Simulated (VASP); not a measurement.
# MgO (Fm-3m) in VASP: further runs

MgO is run at these levels: r2SCAN, LDA; tasks: single point.

Program: VASP 6.6.1. These are calculated values, not measurements. Logs are shortened: lines on timing, memory, paths and dates and some standing lists are left out, and cuts for length are marked.

**1. The cell of the first run**

The structure is cubic, space group Fm-3m (No. 225). The conventional cell has a = 4.204 Å, b = 4.204 Å, c = 4.204 Å, α = 90.00°, β = 90.00°, γ = 90.00°. Within 2.8 Å of Mg (site symmetry m-3m) lie 6 O at 2.10 Å. O (site symmetry m-3m) has 6 Mg at 2.10 Å within 2.8 Å.

**2. Single point, r2SCAN**

POSCAR reads:

```
MgO
1.0
    0.0000000000      2.1021680256      2.1021680256
    2.1021680256      0.0000000000      2.1021680256
    2.1021680256      2.1021680256      0.0000000000
Mg O
1 1
Direct
    0.0000000000      0.0000000000      0.0000000000
    0.5000000000      0.5000000000      0.5000000000
```

INCAR.step1 reads:

```
SYSTEM = MgO
  PREC = Accurate
  ENCUT = 660
  ISMEAR = 0
  SIGMA = 0.01
  LREAL = .FALSE.
  LASPH = .TRUE.
  NELM = 120
  NBANDS = 11
  GGA = PE
  ALGO = Normal
  EDIFF = 1E-5
  LWAVE = .TRUE.
  LCHARG = .FALSE.
  GGA_COMPAT = .FALSE.
```

INCAR.step2 reads:

```
SYSTEM = MgO
  PREC = Accurate
  ENCUT = 660
  EDIFF = 1E-6
  ISMEAR = 0
  SIGMA = 0.01
  LREAL = .FALSE.
  LASPH = .TRUE.
  NELM = 120
  ALGO = Normal
  ISIF = 2
  LWAVE = .FALSE.
  LCHARG = .FALSE.
  METAGGA = R2SCAN
  LMIXTAU = .TRUE.
  NBANDS = 11
  ISTART = 1
  GGA_COMPAT = .FALSE.
```

KPOINTS reads:

```
regular mesh
0
G
  6 6 6
  0 0 0
```

Potentials or basis: VASP PAW PBE potentials, release 64 (Mg, O).

Launch:

```console
$ cat potpaw_PBE.64/Mg/POTCAR potpaw_PBE.64/O/POTCAR > POTCAR
$ cp INCAR.step1 INCAR
$ mpirun -np 1 vasp_std > vasp.out
$ cp INCAR.step2 INCAR
$ mpirun -np 1 vasp_std > vasp.out
```

OUTCAR:

```text
SYSTEM = MgO
   PREC = Accurate
   ENCUT = 660
   EDIFF = 1E-6
   ISMEAR = 0
   LREAL = .FALSE.
   LASPH = .TRUE.
   NELM = 120
   ISIF = 2
   METAGGA = R2SCAN
   ISTART = 1

 ion  position               nearest neighbor table
   1  0.000  0.000  0.000-   2 2.10   2 2.10   2 2.10   2 2.10   2 2.10   2 2.10
   2  0.500  0.500  0.500-   1 2.10   1 2.10   1 2.10   1 2.10   1 2.10   1 2.10

  LATTYP: Found a face centered cubic cell.
 ALAT       =     4.2043360512

  Lattice vectors:

 A1 = (   0.0000000000,   2.1021680256,   2.1021680256)
 A2 = (   2.1021680256,   0.0000000000,   2.1021680256)
 A3 = (   2.1021680256,   2.1021680256,   0.0000000000)

Analysis of symmetry for initial positions (statically):
=====================================================================
 Subroutine PRICEL returns:
 Original cell was already a primitive cell.

 Routine SETGRP: Setting up the symmetry group for a
 face centered cubic supercell.

 Subroutine GETGRP returns: Found 48 space group operations
 (whereof 48 operations were pure point group operations)
 out of a pool of 48 trial point group operations.

The static configuration has the point symmetry O_h .

Analysis of symmetry for dynamics (positions and initial velocities):
=====================================================================
 Subroutine PRICEL returns:
 Original cell was already a primitive cell.

 Routine SETGRP: Setting up the symmetry group for a
 face centered cubic supercell.

 Subroutine GETGRP returns: Found 48 space group operations
 (whereof 48 operations were pure point group operations)
 out of a pool of 48 trial point group operations.

The dynamic configuration has the point symmetry O_h .

 Subroutine INISYM returns: Found 48 space group operations
 (whereof 48 operations are pure point group operations),
 and found     1 'primitive' translations

----------------------------------------------------------------------------------------

                                     Primitive cell

  volume of cell :      18.5794

  direct lattice vectors                    reciprocal lattice vectors
     0.000000000  2.102168026  2.102168026    -0.237849684  0.237849684  0.237849684
     2.102168026  0.000000000  2.102168026     0.237849684 -0.237849684  0.237849684
     2.102168026  2.102168026  0.000000000     0.237849684  0.237849684 -0.237849684

  length of vectors
     2.972914532  2.972914532  2.972914532     0.411967737  0.411967737  0.411967737

  position of ions in fractional coordinates (direct lattice)
     0.000000000  0.000000000  0.000000000
     0.500000000  0.500000000  0.500000000

[... 77 lines left out ...]
   PSTRESS=    0.0 pullay stress
   NELECT =       8.0000    total number of electrons
   NUPDOWN=      -1.0000    fix difference up-down
   EMIN   =  10.00;   EMAX   =-10.00  energy-range for DOS
   EFERMI =   0.00;   METHOD = LEGACY
   ISMEAR =     0;   SIGMA  =   0.01  broadening in eV -4-tet -1-fermi 0-gaus
   EFERMI_NEDOS =   21; number of points for ismear=-14 and -15
   IALGO  =     38    algorithm
   IMIX   =      4    mixing-type and parameters
     AMIX     =   0.40;   BMIX     =  1.00
     AMIX_MAG =   1.60;   BMIX_MAG =  1.00
  volume/ion in A,a.u.               =       9.29        62.69
  Fermi-wavevector in a.u.,A,eV,Ry     =   1.236215  2.336108 20.792804  1.528228
  Thomas-Fermi vector in A             =   2.370833
   LORBIT       =      0    0 simple, 1 ext, 2 COOP (PROOUT), +10 PAW based schemes
   METAGGA = R2SCAN    functional components
   LHFCALC =     F    Hartree Fock is set to
   AEXX    =    0.0000 exact exchange contribution
   IVDW    =     0    specifies the selected vdW correction
   LEPSILON=     F    determine dielectric tensor
   LRPA    =     F    only Hartree local field effects (RPA)
 non-spin polarized calculation
 Gauss-broadening in eV      SIGMA  =   0.01
  energy-cutoff  :      660.00
  volume of cell :       18.58
 maximum number of plane-waves:       725
 NGX is ok and might be reduce to    28

 number of electron       7.9999999 magnetization

 Free energy of the ion-electron system (eV)
  ---------------------------------------------------
  ext. energy  EPLUGINS =         0.00000000
  ---------------------------------------------------
  free energy    TOTEN  =       -16.16719255 eV

  energy without entropy =      -16.16719255  energy(sigma->0) =      -16.16719255

 E-fermi :   2.9177     XC(G=0): -11.6204

 val. band max:        2.8136043647   @ k =   0.0000   0.0000   0.0000
 cond. band min:       8.4782327903   @ k =   0.0000   0.0000   0.0000
 fundamental gap:      5.6646284255
 Fermi energy:         2.9176547122

 k-point     1 :       0.0000    0.0000    0.0000
  band No.  band energies     occupation
      1     -15.4124      2.00000
      2       2.8136      2.00000
      3       2.8136      2.00000
      4       2.8136      2.00000
      5       8.4782      0.00000
      6      19.6852      0.00000
      7      19.6852      0.00000
      8      19.6852      0.00000
      9      23.8485      0.00000
     10      25.6200      0.00000
     11      25.6200      0.00000
[... 197 lines left out ...]
 k-point    16 :      -0.3333    0.5000    0.1667
  band No.  band energies     occupation
      1     -13.8616      2.00000
      2      -0.7761      2.00000
      3       0.5479      2.00000
      4       1.1260      2.00000
      5      14.3637      0.00000
      6      15.4344      0.00000
      7      16.4698      0.00000
      8      20.6061      0.00000
      9      24.4665      0.00000
     10      28.9485      0.00000
     11      30.4999      0.00000

------------------------ aborting loop because EDIFF is reached ----------------------------------------

  FORCE on cell =-STRESS in cart. coord.  units (eV):
  Direction    XX          YY          ZZ          XY          YZ          ZX
  --------------------------------------------------------------------------------------
  -------------------------------------------------------------------------------------
  Total       -0.1668354     -0.1668354     -0.1668354      0.0000000      0.0000000     -0.0000000
  in kB      -14.3868748    -14.3868748    -14.3868748      0.0000000      0.0000000     -0.0000000
  external PRESSURE =     -14.3868748 kB  Pullay stress =       0.0000000 kB

 VOLUME and BASIS-vectors are now :
 -----------------------------------------------------------------------------
  energy-cutoff  :      660.00
  volume of cell :       18.58
      direct lattice vectors                 reciprocal lattice vectors
     0.000000000  2.102168026  2.102168026    -0.237849684  0.237849684  0.237849684
     2.102168026  0.000000000  2.102168026     0.237849684 -0.237849684  0.237849684
     2.102168026  2.102168026  0.000000000     0.237849684  0.237849684 -0.237849684

 POSITION                                       TOTAL-FORCE (eV/Angst)
 -----------------------------------------------------------------------------------
      0.00000      0.00000      0.00000         0.000000      0.000000      0.000000
      2.10217      2.10217      2.10217        -0.000000     -0.000000     -0.000000
 -----------------------------------------------------------------------------------
    total drift:                                0.000000      0.000000      0.000000

  FREE ENERGIE OF THE ION-ELECTRON SYSTEM (eV)
  ---------------------------------------------------
  free  energy   TOTEN  =       -16.1671925471 eV

  energy  without entropy=      -16.1671925471  energy(sigma->0) =      -16.16719255
```

OSZICAR.step1:

```text
N       E                     dE             d eps       ncg     rms          rms(c)
DAV:   1     0.190618125412E+02    0.19062E+02   -0.53389E+03   392   0.804E+02
DAV:   2    -0.129226954101E+02   -0.31985E+02   -0.31597E+02   394   0.155E+02
DAV:   3    -0.134656401002E+02   -0.54294E+00   -0.54268E+00   421   0.185E+01
DAV:   4    -0.134670092103E+02   -0.13691E-02   -0.13691E-02   367   0.100E+00
DAV:   5    -0.134670138463E+02   -0.46360E-05   -0.46359E-05   415   0.576E-02    0.721E+00
DAV:   6    -0.119265934974E+02    0.15404E+01   -0.86756E+00   361   0.163E+01    0.222E+00
DAV:   7    -0.119138405760E+02    0.12753E-01   -0.52387E-02   382   0.214E+00    0.135E+00
DAV:   8    -0.119084722628E+02    0.53683E-02   -0.27808E-02   373   0.190E+00    0.234E-01
DAV:   9    -0.119081288490E+02    0.34341E-03   -0.47954E-04   385   0.157E-01    0.136E-01
DAV:  10    -0.119081026063E+02    0.26243E-04   -0.50038E-04   379   0.170E-01    0.883E-03
DAV:  11    -0.119081031869E+02   -0.58059E-06   -0.28622E-06   197   0.144E-02
   1 F= -.11908103E+02 E0= -.11908103E+02  d E =-.143475E-76
```

Wall time 42 s (1 thread of Intel Xeon (Emerald Rapids), shared host); peak memory 0.16 GiB.

What came out:

```yaml
Free_energy: -16.1672 eV
Pressure: -1.4 GPa
Band_gap_on_the_k_mesh: 5.66 eV
```

Caveat: the k points lie up to 0.43 Å⁻¹ apart; the PAW data sets were made with another functional, which shifts forces and pressure a little. r2SCAN opens gaps a little over a GGA but as a rule still falls short of measured ones.

**3. Single point, LDA**

INCAR reads:

```
PREC     = Accurate       # precision mode
ENCUT    = 600            # plane-wave cutoff, eV
EDIFF    = 1E-6           # SCF threshold, eV
ISMEAR   = 0              # smearing method
SIGMA    = 0.01           # smearing width, eV
LREAL    = False          # projectors in reciprocal space
LASPH    = True           # aspherical terms in the spheres
NELM     = 120            # most SCF steps
ALGO     = Normal         # electronic algorithm
ISIF     = 2              # what is computed and relaxed
LWAVE    = False          # write WAVECAR
LCHARG   = False          # write CHGCAR
GGA      = CA             # functional
NBANDS   = 11             # bands
GGA_COMPAT= False
```

KPOINTS reads:

```
regular mesh
0
Gamma
  6 6 6
```

POSCAR is that of step 2.

Potentials or basis: VASP PAW LDA potentials, release 64 (Mg, O).

Launch:

```console
$ cat potpaw_LDA.64/Mg/POTCAR potpaw_LDA.64/O/POTCAR > POTCAR
$ mpirun -np 1 vasp_std > vasp.out
```

It took 2.9 s on 1 thread of Intel Xeon 8481C, shared host; peak memory 0.13 GiB.

Results (log left out):

```
Free energy            : -13.4322 eV
Pressure               : -7.2 GPa
Band gap on the k mesh : 4.71 eV
```

Levels at points of the mesh, in eV from the valence-band top:
```tsv
k point	band 1	band 2	band 3	band 4	band 5	band 6	band 7	band 8
(0.00, 0.00, 0.00)	-17.03	0.00	0.00	0.00	4.71	15.56	15.56	15.56
(0.50, 0.00, 0.00)	-15.66	-4.72	-0.67	-0.67	7.77	12.46	16.06	16.06
(0.50, 0.50, 0.00)	-15.39	-4.18	-1.38	-1.38	8.90	9.76	12.95	18.72
```

Caveat: the k points lie up to 0.43 Å⁻¹ apart.

**4. Single point, LDA**

INCAR reads:

```
SYSTEM = MgO
PREC = Accurate
ENCUT = 600
EDIFF = 1E-6
ISMEAR = 0
SIGMA = 0.01
LREAL = .FALSE.
LASPH = .TRUE.
NELM = 120
ALGO = Normal
ISIF = 2
LWAVE = .FALSE.
LCHARG = .TRUE.
GGA = CA
LELF = .TRUE.
LVHAR = .TRUE.
NBANDS = 11
GGA_COMPAT = .FALSE.
```

KPOINTS reads:

```
Automatic mesh
0
G
  10 10 10
  0 0 0
```

POSCAR is that of step 3.

Launch:

```console
$ cat potpaw_LDA.64/Mg/POTCAR potpaw_LDA.64/O/POTCAR > POTCAR
$ mpirun -np 1 vasp_std > vasp.out
```

It took 5.5 s on 1 thread of Intel Xeon 8481C, shared host; peak memory 0.14 GiB.

It converged, with:

- Free energy: -13.4326 eV
- Pressure: -7.2 GPa
- Band gap on the k mesh: 4.71 eV

Levels at points of the mesh, in eV from the valence-band top:
```csv
k point,band 1,band 2,band 3,band 4,band 5,band 6,band 7,band 8,band 9
"(0.00, 0.00, 0.00)",-17.03,0.00,0.00,0.00,4.71,15.56,15.56,15.56,19.60
"(0.50, 0.00, 0.00)",-15.66,-4.72,-0.67,-0.67,7.77,12.46,16.06,16.06,20.64
"(0.50, 0.50, 0.00)",-15.39,-4.18,-1.38,-1.38,8.90,9.76,12.95,18.72,18.72
```

Caveat: the cell stands under tension. LDA gaps usually lie below the measured ones, often by a third to a half.

**5. Summary**

| level | potentials or basis | k mesh | cutoff (eV) | gap on the mesh (eV) | pressure (GPa) |
| --- | --- | --- | --- | --- | --- |
| r2SCAN | VASP PAW PBE potentials, release 64 (Mg, O) | 6 × 6 × 6 | 660 | 5.66 | -1.4 |
| LDA | VASP PAW LDA potentials, release 64 (Mg, O) | 6 × 6 × 6 | 600 | 4.71 | -7.2 |
| LDA | VASP PAW LDA potentials, release 64 (Mg, O) | 10 × 10 × 10 | 600 | 4.71 | -7.2 |

Alike in all rows: task single point; no spin polarisation; cell as given; smearing gaussian 0.01 eV.

Caveats: some runs use coarse meshes; the PAW data sets were made with another functional, which shifts forces and pressure a little (at least some runs); the cell stands under tension (at least some runs).

Total energies depend on the potentials used, so only differences within one code and one set of settings carry meaning.
